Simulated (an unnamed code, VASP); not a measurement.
# SnSe2 in VASP and in the unnamed code

```xyz
3
Lattice="3.9253 0.0000 0.0000 -1.9627 3.3994 0.0000 0.0000 0.0000 6.1370" Properties=species:S:1:pos:R:3 pbc="T T T"
Sn    0.0000    0.0000    0.0000
Se    0.0000    2.2663    1.5342
Se    1.9627    1.1331    4.6027
```

Change from the starting cell: strain +0.030 along x and y, +0.000 along z, atoms carried along.

Alike in both runs: task single point; functional PBE; k mesh 12 × 12 × 6; occupations gaussian, width 0.05 eV; no spin polarisation.

```csv
,VASP,unnamed code
version,VASP 6.6.1,unnamed code
potentials or method,"VASP PAW PBE potentials, release 64 (Sn_d, Se)","scalar-relativistic, plane waves, PAW"
plane-wave cutoff (eV),520,420
valence electrons in the cell,26,46
```

The unnamed code gave:

```
gap on the k mesh at the Fermi level (eV)                     : 0.53
least direct gap on the mesh (eV)                             : 0.56
pressure (GPa)                                                : 1.0
traceless stress, the component that is largest in VASP (GPa) : 1.91
rms of the force components (eV/Å)                            : 0.156
```

Task: Estimate VASP's values.

Result: gap on the k mesh at the Fermi level (eV): 0.53; least direct gap on the mesh (eV): 0.55; pressure (GPa): 1.1; traceless stress, the component that is largest in VASP (GPa): 1.91; rms of the force components (eV/Å): 0.162.

Atom by atom the forces differ by 0.006 eV/Å (rms over components). The functional is the same, so the differences come from potentials, cutoffs and numerics. VASP's potentials hold 26 valence electrons a cell and the unnamed code's 46, so a difference there can come from the potentials and not from the codes.

Cost of the runs:

|  | VASP | unnamed code |
| --- | --- | --- |
| wall time | not given | 8.9 s |
| run on | 1 core | 1 thread |
| processor | Intel Xeon Platinum 8488C (Sapphire Rapids) | Arm Neoverse V2 |
| launch command | `mpirun -np 1 vasp_std > vasp.out` | `dft run input.yaml --threads 1 --pin off --max-ram 2560MiB --backend cpu --events-out ev --progress --plain --runs-dir out` |

Each run was timed once on a host shared with other jobs, which can slow it. A time includes anything else that the run computed. The unnamed code was a development build. These times show the scale of the cost.
